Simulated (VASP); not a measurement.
# MoSeS in VASP: single point with PBEsol+D4

Aim: the single point of MoSeS with PBEsol+D4.

All numbers are computed with VASP 6.6.1; they aren't measurements. Logs are shortened: lines on timing, memory, paths and dates and some standing lists are left out, and cuts for length are marked.

## (1) The cell of the first run

The cell holds a slab with vacuum, 3 atoms: a = 3.158 Å, b = 3.158 Å, c = 24.540 Å, α = 90.00°, β = 90.00°, γ = 120.00°.

## (2) Single point, PBEsol+D4

INCAR

```
ALGO     = Normal         # electronic algorithm
DIPOL    = 0.5 0.5 0.620
EDIFF    = 1E-6           # SCF threshold, eV
ENCUT    = 400            # plane-wave cutoff, eV
GGA      = PS             # functional
GGA_COMPAT= False        
IDIPOL   = 3            
ISIF     = 2              # what is computed and relaxed
ISMEAR   = 0              # smearing method
IVDW     = 13             # dispersion correction
LASPH    = True           # aspherical terms in the spheres
LCHARG   = False          # write CHGCAR
LDIPOL   = True         
LREAL    = False          # projectors in reciprocal space
LWAVE    = False          # write WAVECAR
NBANDS   = 20             # bands
NELM     = 120            # most SCF steps
NELMDL   = -8           
PREC     = Accurate       # precision mode
SIGMA    = 0.04           # smearing width, eV
```

KPOINTS

```
k-points
0
Gamma
  12 12 1
```

POSCAR

```
MoSeS
1.0
    3.1580815252      0.0000000000      0.0000000000
   -1.5790407626      2.7349788280      0.0000000000
    0.0000000000      0.0000000000     24.5400000000
S Mo Se
1 1 1
Direct
    0.3333333333      0.6666666667      0.5551418256
    0.0000000000      0.0000000000      0.6176942516
    0.3333333333      0.6666666667      0.6874499635
```

Potentials or basis: VASP PAW PBE potentials, release 64 (S, Mo_sv, Se).

Run with:

```sh
$ cat potpaw_PBE.64/S/POTCAR potpaw_PBE.64/Mo_sv/POTCAR potpaw_PBE.64/Se/POTCAR > POTCAR
$ mpirun -np 1 vasp_std > vasp.out
```

OUTCAR:

```text
EDIFF = 1E-6
   ENCUT = 400
   GGA = PS
   ISIF = 2
   ISMEAR = 0
   IVDW = 13
   LASPH = True
   LREAL = False
   NELM = 120
   NELMDL = -8
   PREC = Accurate

 ion  position               nearest neighbor table
   1  0.333  0.667  0.555-   2 2.38   2 2.38   2 2.38
   2  0.000  0.000  0.618-   1 2.38   1 2.38   1 2.38   3 2.50   3 2.50   3 2.50
   3  0.333  0.667  0.687-   2 2.50   2 2.50   2 2.50

  LATTYP: Found a hexagonal cell.
 ALAT       =     3.1580815252
 C/A-ratio  =     7.7705403753

  Lattice vectors:

 A1 = (   3.1580815252,   0.0000000000,   0.0000000000)
 A2 = (  -1.5790407626,   2.7349788280,   0.0000000000)
 A3 = (   0.0000000000,   0.0000000000,  24.5400000000)

Analysis of symmetry for initial positions (statically):
=====================================================================
 Subroutine PRICEL returns:
 Original cell was already a primitive cell.

 Routine SETGRP: Setting up the symmetry group for a
 hexagonal supercell.

 Subroutine GETGRP returns: Found  6 space group operations
 (whereof  6 operations were pure point group operations)
 out of a pool of 24 trial point group operations.

The static configuration has the point symmetry C_3v.

Analysis of symmetry for dynamics (positions and initial velocities):
=====================================================================
 Subroutine PRICEL returns:
 Original cell was already a primitive cell.

 Routine SETGRP: Setting up the symmetry group for a
 hexagonal supercell.

 Subroutine GETGRP returns: Found  6 space group operations
 (whereof  6 operations were pure point group operations)
 out of a pool of 24 trial point group operations.

The dynamic configuration has the point symmetry C_3v.

 Subroutine INISYM returns: Found  6 space group operations
 (whereof  6 operations are pure point group operations),
 and found     1 'primitive' translations

----------------------------------------------------------------------------------------

                                     Primitive cell

  volume of cell :     211.9590

  direct lattice vectors                    reciprocal lattice vectors
     3.158081525  0.000000000  0.000000000     0.316647937  0.182816772  0.000000000
    -1.579040763  2.734978828  0.000000000     0.000000000  0.365633543  0.000000000
     0.000000000  0.000000000 24.540000000     0.000000000  0.000000000  0.040749796

  length of vectors
     3.158081525  3.158081525 24.540000000     0.365633543  0.365633543  0.040749796

  position of ions in fractional coordinates (direct lattice)
     0.333333333  0.666666667  0.555141826
[... 82 lines left out ...]
   POTIM  = 0.5000    time-step for ionic-motion
   TEBEG  =    0.0;   TEEND  =   0.0 temperature during run
   PSTRESS=    0.0 pullay stress
   NELECT =      26.0000    total number of electrons
   NUPDOWN=      -1.0000    fix difference up-down
   EMIN   =  10.00;   EMAX   =-10.00  energy-range for DOS
   EFERMI =   0.00;   METHOD = LEGACY
   ISMEAR =     0;   SIGMA  =   0.04  broadening in eV -4-tet -1-fermi 0-gaus
   EFERMI_NEDOS =   21; number of points for ismear=-14 and -15
   IALGO  =     38    algorithm
   IMIX   =      4    mixing-type and parameters
     AMIX     =   0.40;   BMIX     =  1.00
     AMIX_MAG =   1.60;   BMIX_MAG =  1.00
  volume/ion in A,a.u.               =      70.65       476.79
  Fermi-wavevector in a.u.,A,eV,Ry     =   0.813421  1.537143  9.002343  0.661654
  Thomas-Fermi vector in A             =   1.923143
   LORBIT       =      0    0 simple, 1 ext, 2 COOP (PROOUT), +10 PAW based schemes
   GGA     = PS    functional components
   LHFCALC =     F    Hartree Fock is set to
   AEXX    =    0.0000 exact exchange contribution
   IVDW    =    13    specifies the selected vdW correction
   LEPSILON=     F    determine dielectric tensor
   LRPA    =     F    only Hartree local field effects (RPA)
 non-spin polarized calculation
 Gauss-broadening in eV      SIGMA  =   0.04
  energy-cutoff  :      400.00
  volume of cell :      211.96
 maximum number of plane-waves:      3871
 NGX is ok and might be reduce to    24
   NGX = 11   NGY = 11   NGZ = 81

 dipolmoment           0.000000      0.000000      0.000018 electrons x Angstroem

 number of electron      25.9999998 magnetization

 dipolmoment           0.000000      0.000000     -0.034200 electrons x Angstroem

 Free energy of the ion-electron system (eV)
  ---------------------------------------------------
  ext. energy  EPLUGINS =         0.00000000
  ---------------------------------------------------
  free energy    TOTEN  =       -22.46054791 eV

  energy without entropy =      -22.46054791  energy(sigma->0) =      -22.46054791

 E-fermi :  -2.2266     XC(G=0):  -3.2846

 val. band max:       -2.4132936848   @ k =   0.3333   0.3333   0.0000
 cond. band min:      -0.7206062554   @ k =   0.1667   0.1667   0.0000
 fundamental gap:      1.6926874294
 Fermi energy:        -2.2265585815

 k-point     1 :       0.0000    0.0000    0.0000
  band No.  band energies     occupation
      1     -63.0344      2.00000
      2     -37.2861      2.00000
      3     -36.9876      2.00000
      4     -36.9876      2.00000
      5     -16.9417      2.00000
      6     -15.5642      2.00000
[... 426 lines left out ...]
     19       4.7569      0.00000
     20       7.0544      0.00000

------------------------ aborting loop because EDIFF is reached ----------------------------------------

 vacuum level on the upper side and lower side of the slab       (xc-potential included)        -0.357         0.341

  DFT-D4 for vdW energy calculation

  Edisp (eV):   -0.55020

  FORCE on cell =-STRESS in cart. coord.  units (eV):
  Direction    XX          YY          ZZ          XY          YZ          ZX
  --------------------------------------------------------------------------------------
  -------------------------------------------------------------------------------------
  Total       0.76639     0.76639     0.05707    -0.00000     0.00000     0.00000
  in kB       5.79306     5.79306     0.43136    -0.00000     0.00000     0.00000
  external pressure =        4.01 kB  Pullay stress =        0.00 kB

 VOLUME and BASIS-vectors are now :
 -----------------------------------------------------------------------------
  energy-cutoff  :      400.00
  volume of cell :      211.96
      direct lattice vectors                 reciprocal lattice vectors
     3.158081525  0.000000000  0.000000000     0.316647937  0.182816772  0.000000000
    -1.579040763  2.734978828  0.000000000     0.000000000  0.365633543  0.000000000
     0.000000000  0.000000000 24.540000000     0.000000000  0.000000000  0.040749796

 POSITION                                       TOTAL-FORCE (eV/Angst)
 -----------------------------------------------------------------------------------
     -0.00000      1.82332     13.62318         0.000000      0.000000     -0.048501
      0.00000      0.00000     15.15822        -0.000000      0.000000     -0.003321
     -0.00000      1.82332     16.87002        -0.000000     -0.000000      0.051822
 -----------------------------------------------------------------------------------
    total drift:                                0.000000     -0.000000      0.000100

  FREE ENERGIE OF THE ION-ELECTRON SYSTEM (eV)
  ---------------------------------------------------
  free  energy   TOTEN  =       -23.0107520952 eV

  energy  without entropy=      -23.0107520952  energy(sigma->0) =      -23.01075210

 vacuum level on the upper side and lower side of the slab         2.837         3.553
```

OSZICAR:

```text
N       E                     dE             d eps       ncg     rms          rms(c)
DAV:   1     0.131682859502E+03    0.13168E+03   -0.12021E+04  1048   0.818E+02
DAV:   2    -0.135872976343E+02   -0.14527E+03   -0.14297E+03  1088   0.202E+02
DAV:   3    -0.235715210394E+02   -0.99842E+01   -0.99145E+01  1044   0.481E+01
[... 17 lines left out ...]
DAV:  21    -0.224604851731E+02   -0.19415E-04   -0.28539E-07   780   0.277E-03    0.239E-03
DAV:  22    -0.224605295446E+02   -0.44371E-04   -0.20600E-06   808   0.454E-03    0.176E-03
DAV:  23    -0.224605360690E+02   -0.65245E-05   -0.86600E-08   716   0.116E-03    0.161E-03
DAV:  24    -0.224605471136E+02   -0.11045E-04   -0.44115E-07   692   0.171E-03    0.458E-04
DAV:  25    -0.224605479098E+02   -0.79626E-06   -0.15174E-08   608   0.428E-04
   1 F= -.23010752E+02 E0= -.23010752E+02  d E =-.107460E-12
```

Wall time 89 s (1 thread of Intel Xeon 8481C, shared host); peak memory 0.3 GiB.

What came out:

* Free energy: -23.0108 eV
* Largest force: 0.052 eV/Å
* Band gap on the k mesh: 1.69 eV (least direct gap 1.87 eV)
* Dispersion energy per atom: -0.183 eV

Forces on the atoms (eV/Å):
```
S    0.000  0.000 -0.049
Mo   0.000  0.000 -0.003
Se   0.000  0.000  0.052
```

Levels at points of the mesh, in eV from the valence-band top:
```csv
k point,band 10,band 11,band 12,band 13,band 14,band 15,band 16,band 17
"(0.00, 0.00, 0.00)",-2.17,-1.06,-1.06,-0.23,3.06,3.06,3.44,3.44
"(0.50, 0.00, 0.00)",-2.99,-2.06,-0.69,-0.55,2.40,2.74,3.84,4.44
```

Caveat: the PAW data sets were made with another functional, which shifts forces and pressure a little.
